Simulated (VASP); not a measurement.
# Al2Cu (I4/mcm) in VASP: vibrations by perturbation theory with LDA

Aim: the vibrations by perturbation theory of Al2Cu with LDA.

Program: VASP 6.6.1. These are calculated values, not measurements. Logs are shortened: lines on timing, memory, paths and dates and some standing lists are left out, and cuts for length are marked.

## Step 1: The cell of the first run

Symmetry: I4/mcm, No. 140, tetragonal system. The conventional cell has a = 5.934 Å, b = 5.934 Å, c = 4.784 Å, α = 90.00°, β = 90.00°, γ = 90.00°. Within 3.3 Å of Al (site symmetry m2m) lie 4 Cu at 2.53 Å and 11 Al at 2.68 to 3.15 Å. Within 3.2 Å of Cu (site symmetry 422) lie 2 Cu at 2.39 Å and 8 Al at 2.53 Å.

## Step 2: Vibrations by perturbation theory, LDA

INCAR

```
ALGO = Normal ; EDIFF = 1E-8
ENCUT = 520 ; GGA = CA
IBRION = 8 ; ISIF = 2
ISMEAR = 0 ; KPAR = 2
LASPH = True ; LCHARG = False
LREAL = False ; LWAVE = False
NELM = 80 ; NSW = 1
PREC = Accurate ; SIGMA = 0.15
```

KPOINTS

```
k-points
0
Gamma
  10 10 10
```

POSCAR

```
Al2Cu
1.0
   -2.9667541119      2.9667541119      2.3917784768
    2.9667541119     -2.9667541119      2.3917784768
    2.9667541119      2.9667541119     -2.3917784768
Al Cu
4 2
Direct
    0.1595538967      0.6595538967      0.8191077933
    0.6595538967      0.8404461033      0.5000000000
    0.8404461033      0.3404461033      0.1808922067
    0.3404461033      0.1595538967      0.5000000000
    0.7500000000      0.7500000000      0.0000000000
    0.2500000000      0.2500000000      0.0000000000
```

Potentials or basis: VASP PAW LDA potentials, release 64 (Al, Cu).

Command:

```console
$ cat potpaw_LDA.64/Al/POTCAR potpaw_LDA.64/Cu/POTCAR > POTCAR
$ mpirun -np 2 vasp_std > vasp.out
```

OUTCAR:

```text
EDIFF = 1E-8
   ENCUT = 520
   GGA = CA
   IBRION = 8
   ISIF = 2
   ISMEAR = 0
   LASPH = True
   LREAL = False
   NELM = 80
   NSW = 1
   PREC = Accurate

 ion  position               nearest neighbor table
   1  0.160  0.660  0.819-   5 2.53   6 2.53   5 2.53   6 2.53   3 2.68   3 2.83   3 2.83   4 3.05
                             2 3.05   2 3.05   4 3.05   4 3.15   2 3.15   2 3.15   4 3.15
   2  0.660  0.840  0.500-   6 2.53   5 2.53   5 2.53   6 2.53   4 2.68   4 2.83   4 2.83   3 3.05
                             1 3.05   1 3.05   3 3.05   1 3.15   3 3.15   1 3.15   3 3.15
   3  0.840  0.340  0.181-   5 2.53   6 2.53   5 2.53   6 2.53   1 2.68   1 2.83   1 2.83   2 3.05
                             4 3.05   4 3.05   2 3.05   4 3.15   2 3.15   4 3.15   2 3.15
   4  0.340  0.160  0.500-   5 2.53   6 2.53   6 2.53   5 2.53   2 2.68   2 2.83   2 2.83   3 3.05
                             1 3.05   1 3.05   3 3.05   1 3.15   3 3.15   3 3.15   1 3.15
   5  0.750  0.750  0.000-   6 2.39   6 2.39   4 2.53   2 2.53   4 2.53   2 2.53   1 2.53   3 2.53
                             3 2.53   1 2.53
   6  0.250  0.250  0.000-   5 2.39   5 2.39   2 2.53   4 2.53   2 2.53   4 2.53   3 2.53   1 2.53
                             1 2.53   3 2.53

  LATTYP: Found a body centered tetragonal cell.
 ALAT       =     5.9335082238
 C/A-ratio  =     0.8061937008

  Lattice vectors:

 A1 = (  -2.9667541119,   2.9667541119,   2.3917784768)
 A2 = (   2.9667541119,  -2.9667541119,   2.3917784768)
 A3 = (   2.9667541119,   2.9667541119,  -2.3917784768)

Analysis of symmetry for initial positions (statically):
=====================================================================
 Subroutine PRICEL returns:
 Original cell was already a primitive cell.

 Routine SETGRP: Setting up the symmetry group for a
 body centered tetragonal supercell.

 Subroutine GETGRP returns: Found 16 space group operations
 (whereof  8 operations were pure point group operations)
 out of a pool of 16 trial point group operations.

The static configuration has the point symmetry C_4h.
 The point group associated with its full space group is D_4h.

Analysis of symmetry for dynamics (positions and initial velocities):
=====================================================================
 Subroutine PRICEL returns:
 Original cell was already a primitive cell.

 Routine SETGRP: Setting up the symmetry group for a
 body centered tetragonal supercell.

 Subroutine GETGRP returns: Found 16 space group operations
 (whereof  8 operations were pure point group operations)
 out of a pool of 16 trial point group operations.

The dynamic configuration has the point symmetry C_4h.
 The point group associated with its full space group is D_4h.

 Subroutine INISYM returns: Found 16 space group operations
 (whereof  8 operations are pure point group operations),
 and found     1 'primitive' translations

----------------------------------------------------------------------------------------

                                     Primitive cell

  volume of cell :      84.2062

  direct lattice vectors                    reciprocal lattice vectors
    -2.966754112  2.966754112  2.391778477     0.000000000  0.168534358  0.209049460
     2.966754112 -2.966754112  2.391778477     0.168534358  0.000000000  0.209049460
[... 723 lines left out ...]
     20      11.1888      0.00000
     21      11.8822      0.00000

 [... further k-points ...]

------------------------ aborting loop because EDIFF is reached ----------------------------------------

  FORCE on cell =-STRESS in cart. coord.  units (eV):
  Direction    XX          YY          ZZ          XY          YZ          ZX
  --------------------------------------------------------------------------------------
  -------------------------------------------------------------------------------------
  Total        0.1871191      0.1871191      0.1574240      0.0000000      0.0000000      0.0000000
  in kB        3.5602832      3.5602832      2.9952795      0.0000000      0.0000000      0.0000000
  external PRESSURE =       3.3719486 kB  Pullay stress =       0.0000000 kB

 VOLUME and BASIS-vectors are now :
 -----------------------------------------------------------------------------
  energy-cutoff  :      520.00
  volume of cell :       84.21
      direct lattice vectors                 reciprocal lattice vectors
    -2.966754112  2.966754112  2.391778477     0.000000000  0.168534358  0.209049460
     2.966754112 -2.966754112  2.391778477     0.168534358  0.000000000  0.209049460
     2.966754112  2.966754112 -2.391778477     0.168534358  0.168534358  0.000000000

 POSITION                                       TOTAL-FORCE (eV/Angst)
 -----------------------------------------------------------------------------------
      3.91347      0.94671      0.00000        -0.002939     -0.002939     -0.000000
      2.02004      0.94671      2.39178         0.002939     -0.002939      0.000000
     -0.94671      2.02004      2.39178         0.002939      0.002939     -0.000000
      0.94671      2.02004      0.00000        -0.002939      0.002939      0.000000
      0.00000      0.00000      3.58767        -0.000000      0.000000     -0.000000
      0.00000      0.00000      1.19589        -0.000000      0.000000     -0.000000
 -----------------------------------------------------------------------------------
    total drift:                                0.000000      0.000000      0.000000

  FREE ENERGIE OF THE ION-ELECTRON SYSTEM (eV)
  ---------------------------------------------------
  free  energy   TOTEN  =       -27.2985301688 eV

  energy  without entropy=      -27.2787652367  energy(sigma->0) =      -27.28864770

[... ionic steps 2 to 15 ...]

--------------------------------------- Ionic step       16  -------------------------------------------

------------------------ aborting loop because EDIFF is reached ----------------------------------------

[... ionic steps 17 to 17 ...]

--------------------------------------- Ionic step       18  -------------------------------------------

 Free energy of the ion-electron system (eV)
  ---------------------------------------------------
  ---------------------------------------------------
  free energy    TOTEN  =        -0.24449674 eV

  energy without entropy =       -0.24449674

------------------------ aborting loop because EDIFF is reached ----------------------------------------

 INTERNAL STRAIN TENSOR  FOR ION    5  DIRECTION 3   (eV/Angst):
 -----------------------------------------------------------------------------
    -0.00102 -0.02007  0.00000
     0.02007 -0.00102  0.00000
     0.00000  0.00000  0.00614

 INTERNAL STRAIN TENSOR FOR ION    6 for displacements in x,y,z  (eV/Angst):
          X           Y           Z          XY          YZ          ZX
  --------------------------------------------------------------------------------
  x     0.00000     0.00000     0.00000     0.00000     0.40878     0.00000
  y     0.00000    -0.00000    -0.00000     0.00000     0.00000    -0.41074
  z     0.00000     0.00000     0.00000    -0.02007     0.00000     0.00000

 SECOND DERIVATIVES (NOT SYMMETRIZED)
 ------------------------------------
               1X          1Y          1Z          2X          2Y          2Z          3X          3Y          3Z          4X          4Y          4Z          5X          5Y          5Z          6X          6Y          6Z
  1X    -5.953827    0.908318    0.000000    0.447689   -0.132589    0.000000    1.583857    1.600221    0.000000    0.526665    0.134680    0.000000    1.697808   -1.255315   -1.143092    1.697808   -1.255315    1.143092
  1Y     0.908318   -5.953827    0.000000    0.134680    0.526665    0.000000    1.600221    1.583857   -0.000000   -0.132589    0.447689   -0.000000   -1.255315    1.697808    1.143092   -1.255315    1.697808   -1.143092
  1Z     0.000000    0.000000   -4.713698    0.000000   -0.000000    0.369836   -0.000000    0.000000    1.897234    0.000000    0.000000    0.369836   -0.771799    0.771799    1.038396    0.771799   -0.771799    1.038396
  2X     0.447689    0.132589    0.000000   -5.953827   -0.908318    0.000000    0.526665   -0.134680    0.000000    1.583857   -1.600221    0.000000    1.697808    1.255315   -1.143092    1.697808    1.255315    1.143092
  2Y    -0.134680    0.526665    0.000000   -0.908318   -5.953827    0.000000    0.132589    0.447689    0.000000   -1.600221    1.583857    0.000000    1.255315    1.697808   -1.143092    1.255315    1.697808    1.143092
  2Z     0.000000    0.000000    0.369836    0.000000   -0.000000   -4.713698    0.000000   -0.000000    0.369836   -0.000000   -0.000000    1.897234   -0.771799   -0.771799    1.038396    0.771799    0.771799    1.038396
  3X     1.583857    1.600221    0.000000    0.526665    0.134680    0.000000   -5.953827    0.908318    0.000000    0.447689   -0.132589    0.000000    1.697808   -1.255315    1.143092    1.697808   -1.255315   -1.143092
  3Y     1.600221    1.583857   -0.000000   -0.132589    0.447689   -0.000000    0.908318   -5.953827    0.000000    0.134680    0.526665    0.000000   -1.255315    1.697808   -1.143092   -1.255315    1.697808    1.143092
  3Z    -0.000000    0.000000    1.897234    0.000000    0.000000    0.369836    0.000000    0.000000   -4.713698    0.000000   -0.000000    0.369836    0.771799   -0.771799    1.038396   -0.771799    0.771799    1.038396
  4X     0.526665   -0.134680    0.000000    1.583857   -1.600221    0.000000    0.447689    0.132589    0.000000   -5.953827   -0.908318    0.000000    1.697808    1.255315    1.143092    1.697808    1.255315   -1.143092
  4Y     0.132589    0.447689    0.000000   -1.600221    1.583857    0.000000   -0.134680    0.526665    0.000000   -0.908318   -5.953827    0.000000    1.255315    1.697808    1.143092    1.255315    1.697808   -1.143092
  4Z     0.000000   -0.000000    0.369836   -0.000000   -0.000000    1.897234    0.000000    0.000000    0.369836    0.000000   -0.000000   -4.713698    0.771799    0.771799    1.038396   -0.771799   -0.771799    1.038396
  5X     1.722936   -1.254802   -0.770936    1.722936    1.254802   -0.770936    1.722936   -1.254802    0.770936    1.722936    1.254802    0.770936   -6.625356    0.000000    0.000000   -0.266388    0.000000    0.000000
  5Y    -1.254802    1.722936    0.770936    1.254802    1.722936   -0.770936   -1.254802    1.722936   -0.770936    1.254802    1.722936    0.770936    0.000000   -6.625356    0.000000    0.000000   -0.266388    0.000000
  5Z    -1.143841    1.143841    1.060268   -1.143841   -1.143841    1.060268    1.143841   -1.143841    1.060268    1.143841    1.143841    1.060268    0.000000    0.000000  -12.294285    0.000000    0.000000    8.053211
  6X     1.722936   -1.254802    0.770936    1.722936    1.254802    0.770936    1.722936   -1.254802   -0.770936    1.722936    1.254802   -0.770936   -0.266388    0.000000    0.000000   -6.625356    0.000000    0.000000
  6Y    -1.254802    1.722936   -0.770936    1.254802    1.722936    0.770936   -1.254802    1.722936    0.770936    1.254802    1.722936   -0.770936    0.000000   -0.266388    0.000000    0.000000   -6.625356    0.000000
  6Z     1.143841   -1.143841    1.060268    1.143841    1.143841    1.060268   -1.143841    1.143841    1.060268   -1.143841   -1.143841    1.060268    0.000000    0.000000    8.053211    0.000000    0.000000  -12.294285

 Eigenvectors and eigenvalues of the dynamical matrix
 ----------------------------------------------------

   1 f  =    9.974131 THz    62.669313 2PiTHz  332.701198 cm-1    41.249673 meV
             X         Y         Z           dx          dy          dz
      3.913468  0.946714  0.000000     0.218524   -0.218524   -0.000000
      2.020040  0.946714  2.391778     0.218524    0.218524   -0.000000
     -0.946714  2.020040  2.391778    -0.218524    0.218524   -0.000000
      0.946714  2.020040  0.000000    -0.218524   -0.218524   -0.000000
      0.000000  0.000000  3.587668     0.000000    0.000000    0.555867
      0.000000  0.000000  1.195889     0.000000   -0.000000   -0.555867
[... 145 lines left out ...]
  18 f/i=    0.033257 THz     0.208963 2PiTHz    1.109350 cm-1     0.137542 meV
             X         Y         Z           dx          dy          dz
      3.913468  0.946714  0.000000    -0.196289   -0.280486   -0.000000
      2.020040  0.946714  2.391778    -0.193612   -0.278620   -0.000000
     -0.946714  2.020040  2.391778    -0.196289   -0.280486   -0.000000
      0.946714  2.020040  0.000000    -0.193612   -0.278620   -0.000000
      0.000000  0.000000  3.587668    -0.295948   -0.424380   -0.000000
      0.000000  0.000000  1.195889    -0.295948   -0.424380   -0.000000

--------------------------------------------------------------------------------------------------------

 ELASTIC MODULI CONTR FROM IONIC RELAXATION (kBar)
 Direction    XX          YY          ZZ          XY          YZ          ZX
 --------------------------------------------------------------------------------
 XX        -149.8325    142.9688     20.9785      0.0000      0.0000     -0.0000
 YY         142.9688   -149.8325     20.9785     -0.0000     -0.0000      0.0000
 ZZ          20.9785     20.9785   -128.2389      0.0000     -0.0000     -0.0000
 XY           0.0000     -0.0000      0.0000   -119.3018     -0.0000      0.0000
 YZ           0.0000     -0.0000     -0.0000     -0.0000   -128.4546     -0.0000
 ZX          -0.0000      0.0000     -0.0000      0.0000     -0.0000   -122.0621
 --------------------------------------------------------------------------------
```

Wall time 9.8 min (2 MPI ranks of Intel Xeon 6975P-C (Granite Rapids), shared host); peak memory 0.98 GiB.

What came out:

| Property | Result |
| --- | --- |
| Highest phonon frequency at Γ | 333 cm⁻¹ |

Phonon frequencies in cm⁻¹ (negative: imaginary):
```
              q point                                                           frequencies
(0.000, 0.000, 0.000)  -1 -1 -1 150 150 155 155 189 198 221 256 267 267 285 291 306 306 333
```
